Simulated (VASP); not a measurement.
# AlN in VASP: further runs, part 2 of 2

VASP 6.6.1. Earlier steps stand in the parts before.

## 3. Single point, PBE+D3(BJ) (layers slid over each other)

INCAR reads:

```
SYSTEM = AlN
ALGO = Normal
DIPOL = 0.5 0.5 0.357
EDIFF = 1E-6
ENCUT = 520
GGA = PE
GGA_COMPAT = .FALSE.
IDIPOL = 3
ISIF = 2
ISMEAR = 0
IVDW = 12
LASPH = .TRUE.
LCHARG = .TRUE.
LDIPOL = .TRUE.
LELF = .TRUE.
LREAL = .FALSE.
LVACPOTAV = .TRUE.
LVHAR = .TRUE.
LWAVE = .FALSE.
NBANDS = 16
NELM = 120
NELMDL = -8
PREC = Accurate
SIGMA = 0.05
```

KPOINTS reads:

```
k-points
0
G
  9 9 1
  0 0 0
```

POSCAR reads:

```
AlN
1.0
    3.1210849907      0.0000000000      0.0000000000
   -1.5605424954      2.7029388893      0.0000000000
    0.0000000000      0.0000000000     17.5000000000
Al N
2 2
Direct
    0.3333333333      0.6666666667      0.2571428571
    0.7777777778      0.2222222222      0.4571428571
    0.6666666667      0.3333333333      0.2571428571
    0.4444444444      0.5555555556      0.4571428571
```

Potentials or basis: VASP PAW PBE potentials, release 64 (Al, N).

Run with:

```console
> cat potpaw_PBE.64/Al/POTCAR potpaw_PBE.64/N/POTCAR > POTCAR
> mpirun -np 1 vasp_std > vasp.out
```

It took 96 s on 1 thread of Intel Xeon 8481C, shared host; peak memory 0.29 GiB.

Results (log left out):

| Property | Result |
| --- | --- |
| Free energy | -28.3517 eV |
| Largest force | 0.248 eV/Å |
| Band gap on the k mesh | 2.52 eV (least direct gap 3.31 eV) |
| Dispersion energy per atom | -0.135 eV |

Forces on the atoms (eV/Å):
```
Al   0.029 -0.017  0.246
Al  -0.029  0.017 -0.246
N    0.094 -0.055 -0.047
N   -0.094  0.055  0.047
```

Levels at points of the mesh, in eV from the valence-band top:
```
           k point  band 6  band 7  band 8  band 9  band 10  band 11
(0.00, 0.00, 0.00)   -0.80   -0.80   -0.78    2.52     3.94     5.00
```

Caveat: the cell differs from its parent crystal (layers slid over each other).

## 4. Single point, PBE+D3(BJ) (layers slid over each other)

INCAR reads:

```
SYSTEM = AlN
PREC = Accurate ; ENCUT = 520
EDIFF = 1E-6 ; ISMEAR = 0
SIGMA = 0.05 ; LREAL = .FALSE.
LASPH = .TRUE. ; NELM = 120
ALGO = Normal ; ISIF = 2
LWAVE = .FALSE. ; LCHARG = .FALSE.
LDIPOL = .TRUE. ; IDIPOL = 3
DIPOL = 0.5 0.5 0.365 ; GGA = PE
IVDW = 12 ; NBANDS = 16
GGA_COMPAT = .FALSE. ; NELMDL = -8
```

KPOINTS reads:

```
regular mesh
0
G
  9 9 1
  0 0 0
```

POSCAR reads:

```
AlN
1.0
    3.1210849907      0.0000000000      0.0000000000
   -1.5605424954      2.7029388893      0.0000000000
    0.0000000000      0.0000000000     17.5000000000
Al N
2 2
Direct
    0.3333333333      0.6666666667      0.2571428571
    0.7777777778      0.2222222222      0.4725714286
    0.6666666667      0.3333333333      0.2571428571
    0.4444444444      0.5555555556      0.4725714286
```

Potentials or basis: VASP PAW PBE potentials, release 64 (Al, N).

Run with:

```console
> cat potpaw_PBE.64/Al/POTCAR potpaw_PBE.64/N/POTCAR > POTCAR
> mpirun -np 1 vasp_std > vasp.out
```

OUTCAR:

```text
SYSTEM = AlN
   PREC = Accurate
   ENCUT = 520
   EDIFF = 1E-6
   ISMEAR = 0
   LREAL = .FALSE.
   LASPH = .TRUE.
   NELM = 120
   ISIF = 2
   GGA = PE
   IVDW = 12
   NELMDL = -8
 IVDW          = 12

 ion  position               nearest neighbor table
   1  0.333  0.667  0.257-   3 1.80   3 1.80   3 1.80
   2  0.778  0.222  0.473-   4 1.80   4 1.80   4 1.80
   3  0.667  0.333  0.257-   1 1.80   1 1.80   1 1.80
   4  0.444  0.556  0.473-   2 1.80   2 1.80   2 1.80

[... 667 lines left out ...]
  Direction    XX          YY          ZZ          XY          YZ          ZX
  --------------------------------------------------------------------------------------
  -------------------------------------------------------------------------------------
  Total      -0.00197    -0.01959    -0.66842    -0.01526     0.14370    -0.24890
  in kB      -0.02143    -0.21264    -7.25408    -0.16560     1.55951    -2.70115
  external pressure =       -2.50 kB  Pullay stress =        0.00 kB

 VOLUME and BASIS-vectors are now :
 -----------------------------------------------------------------------------
  energy-cutoff  :      520.00
  volume of cell :      147.63
      direct lattice vectors                 reciprocal lattice vectors
     3.121084991  0.000000000  0.000000000     0.320401400  0.184983834  0.000000000
    -1.560542495  2.702938889  0.000000000     0.000000000  0.369967669  0.000000000
     0.000000000  0.000000000 17.500000000     0.000000000  0.000000000  0.057142857

 POSITION                                       TOTAL-FORCE (eV/Angst)
 -----------------------------------------------------------------------------------
     -0.00000      1.80196      4.50000         0.015660     -0.009041      0.188430
      2.08072      0.60065      8.27000        -0.015660      0.009041     -0.188430
      1.56054      0.90098      4.50000         0.050506     -0.029160     -0.019179
      0.52018      1.50163      8.27000        -0.050506      0.029160      0.019179
 -----------------------------------------------------------------------------------
    total drift:                               -0.000001      0.000001     -0.000010

  FREE ENERGIE OF THE ION-ELECTRON SYSTEM (eV)
  ---------------------------------------------------
  free  energy   TOTEN  =       -28.3017628062 eV

  energy  without entropy=      -28.3017628062  energy(sigma->0) =      -28.30176281

 vacuum level on the upper side and lower side of the slab         3.134         3.135
```

OSZICAR:

```text
N       E                     dE             d eps       ncg     rms          rms(c)
DAV:   1     0.943448250742E+02    0.94345E+02   -0.56661E+03   800   0.747E+02
DAV:   2    -0.199875466156E+02   -0.11433E+03   -0.10340E+03  1248   0.171E+02
DAV:   3    -0.349516739182E+02   -0.14964E+02   -0.14819E+02  1016   0.692E+01
[... 16 lines left out ...]
DAV:  20    -0.277875988723E+02   -0.96505E-04   -0.44797E-06   920   0.102E-02    0.254E-03
DAV:  21    -0.277876677139E+02   -0.68842E-04   -0.89094E-06   872   0.118E-02    0.313E-03
DAV:  22    -0.277876742517E+02   -0.65378E-05   -0.59684E-07   712   0.444E-03    0.305E-04
DAV:  23    -0.277876753949E+02   -0.11432E-05   -0.74859E-08   768   0.157E-03    0.128E-04
DAV:  24    -0.277876756488E+02   -0.25394E-06   -0.14500E-08   712   0.608E-04
   1 F= -.28301763E+02 E0= -.28301763E+02  d E =-.453143E-17
```

stdout:

```text
POSCAR found type information on POSCAR AlN
 POSCAR found :  2 types and       4 ions
 scaLAPACK will be used
 LDA part: xc-table for (Slater+PW92), standard interpolation
 POSCAR, INCAR and KPOINTS ok, starting setup
 FFT: planning ... GRIDC
 FFT: planning ... GRID_SOFT
 FFT: planning ... GRID
 WAVECAR not read
 entering main loop
```

It took 58 s on 1 thread of Intel Xeon 8481C, shared host; peak memory 0.29 GiB.

Results:

- Free energy: -28.3018 eV
- Largest force: 0.189 eV/Å
- Band gap on the k mesh: 2.50 eV (least direct gap 3.27 eV)
- Dispersion energy per atom: -0.129 eV

Forces on the atoms (eV/Å):
```
Al   0.016 -0.009  0.188
Al  -0.016  0.009 -0.188
N    0.051 -0.029 -0.019
N   -0.051  0.029  0.019
```

Caveat: the cell differs from its parent crystal (layers slid over each other).

## 5. Single point, PBE+D3(BJ) (layers slid over each other)

INCAR reads:

```
PREC = Accurate
ENCUT = 520
EDIFF = 1E-6
ISMEAR = 0
SIGMA = 0.05
LREAL = False
LASPH = True
NELM = 120
ALGO = Normal
ISIF = 2
LWAVE = False
LCHARG = True
LDIPOL = True
IDIPOL = 3
DIPOL = 0.5 0.5 0.391
GGA = PE
IVDW = 12
LELF = True
LVHAR = True
LVACPOTAV = True
NBANDS = 16
GGA_COMPAT = False
NELMDL = -8
```

KPOINTS reads:

```
Automatic mesh
0
Gamma
  9 9 1
```

POSCAR reads:

```
AlN
1.0
    3.1210849907      0.0000000000      0.0000000000
   -1.5605424954      2.7029388893      0.0000000000
    0.0000000000      0.0000000000     17.5000000000
Al N
2 2
Direct
    0.3333333333      0.6666666667      0.2571428571
    0.5555555556      0.4444444444      0.5257142857
    0.6666666667      0.3333333333      0.2571428571
    0.2222222222      0.7777777778      0.5257142857
```

Run with:

```console
> cat potpaw_PBE.64/Al/POTCAR potpaw_PBE.64/N/POTCAR > POTCAR
> mpirun -np 1 vasp_std > vasp.out
```

Wall time 58 s (1 thread of Intel Xeon 8481C, shared host); peak memory 0.28 GiB.

Results (log left out):

| Property | Result |
| --- | --- |
| Free energy | -28.1930 eV |
| Largest force | 0.067 eV/Å |
| Band gap on the k mesh | 2.56 eV (least direct gap 3.28 eV) |
| Dispersion energy per atom | -0.111 eV |

Forces in eV/Å, atoms in the order of the input:
```
Al  -0.004  0.002  0.066
Al   0.004 -0.002 -0.066
N   -0.003  0.002  0.007
N    0.003 -0.002 -0.007
```

Levels at points of the mesh, in eV from the valence-band top:
```csv
k point,band 5,band 6,band 7,band 8,band 9,band 10,band 11,band 12
"(0.00, 0.00, 0.00)",-0.72,-0.72,-0.72,-0.72,2.56,3.52,4.91,5.84
```

Caveat: the cell differs from its parent crystal (layers slid over each other).

## 6. Single point, PBE+D3(BJ) (layers slid over each other)

INCAR reads:

```
PREC = Accurate
ENCUT = 520
EDIFF = 1E-6
ISMEAR = 0
SIGMA = 0.05
LREAL = F
LASPH = T
NELM = 120
ALGO = Normal
ISIF = 2
LWAVE = F
LCHARG = F
LDIPOL = T
IDIPOL = 3
DIPOL = 0.5 0.5 0.391
GGA = PE
IVDW = 12
NBANDS = 16
GGA_COMPAT = F
NELMDL = -8
```

KPOINTS is that of step 5.

POSCAR reads:

```
AlN
1.0
    3.1210849907      0.0000000000      0.0000000000
   -1.5605424954      2.7029388893      0.0000000000
    0.0000000000      0.0000000000     17.5000000000
Al N
2 2
Direct
    0.3333333333      0.6666666667      0.2571428571
    0.4444444444      0.5555555556      0.5257142857
    0.6666666667      0.3333333333      0.2571428571
    0.1111111111      0.8888888889      0.5257142857
```

Potentials or basis: VASP PAW PBE potentials, release 64 (Al, N).

Run with:

```console
> cat potpaw_PBE.64/Al/POTCAR potpaw_PBE.64/N/POTCAR > POTCAR
> mpirun -np 1 vasp_std > vasp.out
```

It took 67 s on 1 thread of Intel Xeon 8481C, shared host; peak memory 0.29 GiB.

Results (log left out):

```
Free energy                : -28.1882 eV
Largest force              : 0.057 eV/Å
Band gap on the k mesh     : 2.55 eV (least direct gap 3.27 eV)
Dispersion energy per atom : -0.111 eV
```

Forces on the atoms (eV/Å):
```
Al  -0.004  0.002  0.057
Al   0.004 -0.002 -0.057
N   -0.002  0.001  0.005
N    0.002 -0.001 -0.005
```

Levels at points of the mesh, in eV from the valence-band top:
| k point | band 5 | band 6 | band 7 | band 8 | band 9 | band 10 | band 11 | band 12 |
| --- | --- | --- | --- | --- | --- | --- | --- | --- |
| (0.00, 0.00, 0.00) | -0.72 | -0.72 | -0.72 | -0.72 | 2.55 | 3.52 | 4.91 | 5.84 |

Caveat: the cell differs from its parent crystal (layers slid over each other).

## 7. The runs side by side

```csv
cell,gap on the mesh (eV),largest force (eV/Å)
"as given, atomic positions A",2.52,0.15
"as given, atomic positions B",2.52,0.25
"as given, atomic positions C",2.50,0.19
"as given, atomic positions D",2.56,0.07
"as given, atomic positions E",2.55,0.06
```

Alike in all rows: task single point; level PBE+D3(BJ); potentials or basis VASP PAW PBE potentials, release 64 (Al, N); no spin polarisation; k mesh 9 × 9 × 1; cutoff (eV) 520; smearing gaussian 0.05 eV.

Absolute energies hang on the potentials; compare differences alone.
